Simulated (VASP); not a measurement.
# C (Fd-3m) in VASP: single point with LDA

Aim: the single point of C with LDA.

All numbers are computed with VASP 6.6.1; they aren't measurements. Logs are shortened: lines on timing, memory, paths and dates and some standing lists are left out, and cuts for length are marked.

**1. The cell of the first run**

The structure is cubic, space group Fd-3m (No. 227). The conventional cell has a = 3.531 Å, b = 3.531 Å, c = 3.531 Å, α = 90.00°, β = 90.00°, γ = 90.00°. C (site symmetry -43m) has 4 C at 1.53 Å within 2.0 Å.

**2. Single point, LDA**

The input, INCAR:

```
SYSTEM = C
PREC = Accurate ; ENCUT = 1300
EDIFF = 1E-6 ; ISMEAR = 0
SIGMA = 0.02 ; LREAL = .False.
LASPH = .True. ; NELM = 120
ALGO = Normal ; ISIF = 2
LWAVE = .False. ; LCHARG = .False.
GGA = CA ; NBANDS = 11
GGA_COMPAT = .False.
```

The input, KPOINTS:

```
regular mesh
0
Gamma
  12 12 12
  0 0 0
```

The input, POSCAR:

```
C
1.0
    0.0000000000      1.7657234630      1.7657234630
    1.7657234630      0.0000000000      1.7657234630
    1.7657234630      1.7657234630      0.0000000000
C
2
Direct
    0.0000000000      0.0000000000      0.0000000000
    0.2500000000      0.2500000000      0.2500000000
```

Potentials or basis: VASP PAW LDA potentials, release 64 (C_h).

On the command line:

```
$ cat potpaw_LDA.64/C_h/POTCAR > POTCAR
$ mpirun -np 1 vasp_std > vasp.out
```

OUTCAR:

```text
SYSTEM = C
   PREC = Accurate
   ENCUT = 1300
   EDIFF = 1E-6
   ISMEAR = 0
   LREAL = .False.
   LASPH = .True.
   NELM = 120
   ISIF = 2
   GGA = CA

 ion  position               nearest neighbor table
   1  0.000  0.000  0.000-
   2  0.250  0.250  0.250-

  LATTYP: Found a face centered cubic cell.
 ALAT       =     3.5314469260

  Lattice vectors:

 A1 = (   0.0000000000,   1.7657234630,   1.7657234630)
 A2 = (   1.7657234630,   0.0000000000,   1.7657234630)
 A3 = (   1.7657234630,   1.7657234630,   0.0000000000)

Analysis of symmetry for initial positions (statically):
=====================================================================
 Subroutine PRICEL returns:
 Original cell was already a primitive cell.

 Routine SETGRP: Setting up the symmetry group for a
 face centered cubic supercell.

 Subroutine GETGRP returns: Found 48 space group operations
 (whereof 24 operations were pure point group operations)
 out of a pool of 48 trial point group operations.

The static configuration has the point symmetry T_d .
 The point group associated with its full space group is O_h .

Analysis of symmetry for dynamics (positions and initial velocities):
=====================================================================
 Subroutine PRICEL returns:
 Original cell was already a primitive cell.

 Routine SETGRP: Setting up the symmetry group for a
 face centered cubic supercell.

 Subroutine GETGRP returns: Found 48 space group operations
 (whereof 24 operations were pure point group operations)
 out of a pool of 48 trial point group operations.

The dynamic configuration has the point symmetry T_d .
 The point group associated with its full space group is O_h .

 Subroutine INISYM returns: Found 48 space group operations
 (whereof 24 operations are pure point group operations),
 and found     1 'primitive' translations

----------------------------------------------------------------------------------------

                                     Primitive cell

  volume of cell :      11.0103

  direct lattice vectors                    reciprocal lattice vectors
     0.000000000  1.765723463  1.765723463    -0.283170049  0.283170049  0.283170049
     1.765723463  0.000000000  1.765723463     0.283170049 -0.283170049  0.283170049
     1.765723463  1.765723463  0.000000000     0.283170049  0.283170049 -0.283170049

  length of vectors
     2.497110069  2.497110069  2.497110069     0.490464913  0.490464913  0.490464913

  position of ions in fractional coordinates (direct lattice)
     0.000000000  0.000000000  0.000000000
     0.250000000  0.250000000  0.250000000

  ion indices of the primitive-cell ions
   primitive index   ion index
                 1           1
                 2           2

----------------------------------------------------------------------------------------

 KPOINTS: regular mesh

Automatic generation of k-mesh.
 Grid dimensions read from file:
 generate k-points for:   12   12   12

 Generating k-lattice:

  Cartesian coordinates                     Fractional coordinates (reciprocal lattice)
    -0.023597504  0.023597504  0.023597504     0.083333333  0.000000000  0.000000000
     0.023597504 -0.023597504  0.023597504     0.000000000  0.083333333  0.000000000
     0.023597504  0.023597504 -0.023597504     0.000000000  0.000000000  0.083333333

  Length of vectors
     0.040872076  0.040872076  0.040872076

  Shift w.r.t. Gamma in fractional coordinates (k-lattice)
     0.000000000  0.000000000  0.000000000

 Subroutine IBZKPT returns following result:
 ===========================================

 Found     72 irreducible k-points:

 Following reciprocal coordinates:
            Coordinates               Weight
  0.000000  0.000000  0.000000      1.000000
  0.083333  0.000000  0.000000      8.000000
  0.166667  0.000000  0.000000      8.000000
  0.250000  0.000000  0.000000      8.000000
  0.333333  0.000000  0.000000      8.000000
  0.416667  0.000000  0.000000      8.000000
[... 16 lines left out ...]
  0.500000  0.166667  0.000000     24.000000
 -0.416667  0.166667  0.000000     24.000000
 [... further k-points ...]
   k-points           NKPTS =     72   k-points in BZ     NKDIM =     72   number of bands    NBANDS=     11
   number of dos      NEDOS =    301   number of ions     NIONS =      2
   total plane-waves  NPLWV =  27000
   dimension x,y,z NGX =    30 NGY =   30 NGZ =   30
   dimension x,y,z NGXF=    60 NGYF=   60 NGZF=   60
   ions per type =               2
   NGX,Y,Z   is equivalent  to a cutoff of  19.97, 19.97, 19.97 a.u.
   NGXF,Y,Z  is equivalent  to a cutoff of  39.95, 39.95, 39.95 a.u.
 SYSTEM =  C
   PREC   = accura    normal or accurate (medium, high low for compatibility)
   ISTART =      0    job   : 0-new  1-cont  2-samecut
   ICHARG =      2    charge: 1-file 2-atom 10-const
   ISPIN  =      1    spin polarized calculation?
   LNONCOLLINEAR =      F non collinear calculations
   LSORBIT =      F    spin-orbit coupling
   LASPH  =      T    aspherical Exc in radial PAW
   ENCUT  = 1300.0 eV  95.55 Ry    9.77 a.u.   7.34  7.34  7.34*2*pi/ulx,y,z
   NELM   =    120;   NELMIN=  2; NELMDL= -5     # of ELM steps
   EDIFF  = 0.1E-05   stopping-criterion for ELM
   LREAL  =      F    real-space projection
   EDIFFG = 0.1E-04   stopping-criterion for IOM
   NSW    =      0    number of steps for IOM
   IBRION =     -1    ionic relax: 0-MD 1-quasi-New 2-CG
   NFREE  =      0    steps in history (QN), initial steepest desc. (CG)
   ISIF   =      2    stress and relaxation
   ISYM   =      2    0-nonsym 1-usesym 2-fastsym
   POTIM  = 0.5000    time-step for ionic-motion
   TEBEG  =    0.0;   TEEND  =   0.0 temperature during run
   PSTRESS=    0.0 pullay stress
   NELECT =       8.0000    total number of electrons
   NUPDOWN=      -1.0000    fix difference up-down
   EMIN   =  10.00;   EMAX   =-10.00  energy-range for DOS
   EFERMI =   0.00;   METHOD = LEGACY
   ISMEAR =     0;   SIGMA  =   0.02  broadening in eV -4-tet -1-fermi 0-gaus
   EFERMI_NEDOS =   21; number of points for ismear=-14 and -15
   IALGO  =     38    algorithm
   IMIX   =      4    mixing-type and parameters
     AMIX     =   0.40;   BMIX     =  1.00
     AMIX_MAG =   1.60;   BMIX_MAG =  1.00
  volume/ion in A,a.u.               =       5.51        37.15
  Fermi-wavevector in a.u.,A,eV,Ry     =   1.471766  2.781235 29.471519  2.166096
  Thomas-Fermi vector in A             =   2.586862
   LORBIT       =      0    0 simple, 1 ext, 2 COOP (PROOUT), +10 PAW based schemes
   GGA     = CA    functional components
   LHFCALC =     F    Hartree Fock is set to
   AEXX    =    0.0000 exact exchange contribution
   IVDW    =     0    specifies the selected vdW correction
   LEPSILON=     F    determine dielectric tensor
   LRPA    =     F    only Hartree local field effects (RPA)
 non-spin polarized calculation
 Gauss-broadening in eV      SIGMA  =   0.02
  energy-cutoff  :     1300.00
  volume of cell :       11.01
 maximum number of plane-waves:      1211
 NGX is ok and might be reduce to    30

 number of electron       8.0000000 magnetization

 Free energy of the ion-electron system (eV)
  ---------------------------------------------------
  ext. energy  EPLUGINS =         0.00000000
  ---------------------------------------------------
  free energy    TOTEN  =       -20.26744846 eV

  energy without entropy =      -20.26744846  energy(sigma->0) =      -20.26744846

 E-fermi :  11.5950     XC(G=0): -13.7985

 val. band max:       11.3416237222   @ k =   0.0000   0.0000   0.0000
 cond. band min:      15.5412712342   @ k =   0.3333   0.3333   0.0000
 fundamental gap:      4.1996475120
 Fermi energy:        11.5949937582

 k-point     1 :       0.0000    0.0000    0.0000
  band No.  band energies     occupation
      1     -10.3797      2.00000
      2      11.3416      2.00000
      3      11.3416      2.00000
      4      11.3416      2.00000
      5      16.9689      0.00000
      6      16.9689      0.00000
      7      16.9689      0.00000
      8      25.5779      0.00000
      9      30.7432      0.00000
     10      38.2970      0.00000
     11      38.2970      0.00000

 k-point     2 :       0.0833    0.0000    0.0000
  band No.  band energies     occupation
      1     -10.1838      2.00000
      2      10.0997      2.00000
      3      11.0089      2.00000
      4      11.0089      2.00000
      5      17.4036      0.00000
      6      17.4036      0.00000
      7      17.7225      0.00000
      8      25.6862      0.00000
      9      31.0548      0.00000
     10      35.9767      0.00000
     11      35.9767      0.00000

 k-point     3 :       0.1667    0.0000    0.0000
  band No.  band energies     occupation
      1      -9.5981      2.00000
      2       7.5384      2.00000
      3      10.2894      2.00000
      4      10.2894      2.00000
      5      18.3430      0.00000
      6      18.3430      0.00000
      7      18.9165      0.00000
      8      25.9918      0.00000
      9      31.7062      0.00000
     10      34.3333      0.00000
     11      34.3333      0.00000

 k-point     4 :       0.2500    0.0000    0.0000
  band No.  band energies     occupation
      1      -8.6301      2.00000
      2       4.6640      2.00000
      3       9.5499      2.00000
      4       9.5499      2.00000
      5      19.2090      0.00000
      6      19.2090      0.00000
      7      19.8115      0.00000
      8      26.4107      0.00000
      9      32.1473      0.00000
     10      33.9072      0.00000
     11      33.9072      0.00000

 k-point     5 :       0.3333    0.0000    0.0000
  band No.  band energies     occupation
      1      -7.2979      2.00000
      2       1.8373      2.00000
      3       8.9644      2.00000
      4       8.9644      2.00000
      5      19.6891      0.00000
      6      19.6891      0.00000
      7      20.3686      0.00000
      8      26.7798      0.00000
      9      32.4272      0.00000
     10      34.7610      0.00000
     11      34.7610      0.00000
[... 211 lines left out ...]
 k-point    21 :       0.3333    0.1667    0.0000
  band No.  band energies     occupation
      1      -7.5444      2.00000
      2       4.0405      2.00000
      3       7.3968      2.00000
      4       7.8956      2.00000
      5      17.4244      0.00000
      6      22.3426      0.00000
      7      22.3970      0.00000
      8      23.2823      0.00000
      9      32.6495      0.00000
     10      33.0992      0.00000
     11      38.6745      0.00000

 k-point    22 :       0.4167    0.1667    0.0000
  band No.  band energies     occupation
      1      -6.1141      2.00000
      2       1.4381      2.00000
      3       7.0275      2.00000
      4       7.1755      2.00000
      5      18.0809      0.00000
      6      22.4659      0.00000
      7      22.8208      0.00000
      8      24.1629      0.00000
      9      32.4631      0.00000
     10      34.1428      0.00000
     11      39.0259      0.00000

 k-point    23 :       0.5000    0.1667    0.0000
  band No.  band energies     occupation
      1      -4.4582      2.00000
      2      -0.8847      2.00000
      3       6.2883      2.00000
      4       7.2680      2.00000
      5      18.4940      0.00000
      6      22.1810      0.00000
      7      23.0065      0.00000
      8      25.7560      0.00000
      9      31.5329      0.00000
     10      35.4478      0.00000
     11      38.1824      0.00000

 k-point    24 :      -0.4167    0.1667    0.0000
  band No.  band energies     occupation
      1      -3.9837      2.00000
      2      -1.4471      2.00000
      3       5.7842      2.00000
      4       7.6591      2.00000
      5      18.9404      0.00000
      6      21.6815      0.00000
      7      22.9898      0.00000
      8      26.9407      0.00000
      9      30.8458      0.00000
     10      35.7338      0.00000
     11      36.1577      0.00000

 [... further k-points ...]
[... 5 lines left out ...]
  --------------------------------------------------------------------------------------
  -------------------------------------------------------------------------------------
  Total        0.0710046      0.0710046      0.0710046     -0.0000000      0.0000000      0.0000000
  in kB       10.3323519     10.3323519     10.3323519     -0.0000000      0.0000000      0.0000000
  external PRESSURE =      10.3323519 kB  Pullay stress =       0.0000000 kB

 VOLUME and BASIS-vectors are now :
 -----------------------------------------------------------------------------
  energy-cutoff  :     1300.00
  volume of cell :       11.01
      direct lattice vectors                 reciprocal lattice vectors
     0.000000000  1.765723463  1.765723463    -0.283170049  0.283170049  0.283170049
     1.765723463  0.000000000  1.765723463     0.283170049 -0.283170049  0.283170049
     1.765723463  1.765723463  0.000000000     0.283170049  0.283170049 -0.283170049

 POSITION                                       TOTAL-FORCE (eV/Angst)
 -----------------------------------------------------------------------------------
      0.00000      0.00000      0.00000        -0.000000     -0.000000     -0.000000
      0.88286      0.88286      0.88286         0.000000      0.000000      0.000000
 -----------------------------------------------------------------------------------
    total drift:                                0.000000     -0.000000      0.000000

  FREE ENERGIE OF THE ION-ELECTRON SYSTEM (eV)
  ---------------------------------------------------
  free  energy   TOTEN  =       -20.2674484586 eV

  energy  without entropy=      -20.2674484586  energy(sigma->0) =      -20.26744846
```

Run time: 39 s. Hardware: 1 thread of AMD EPYC 7R43 (Zen 3), shared host; peak memory 0.12 GiB.

What came out:

| Property | Result |
| --- | --- |
| Free energy | -20.2674 eV |
| Pressure | 1.0 GPa |
| Band gap on the k mesh | 4.20 eV (least direct gap 5.63 eV) |
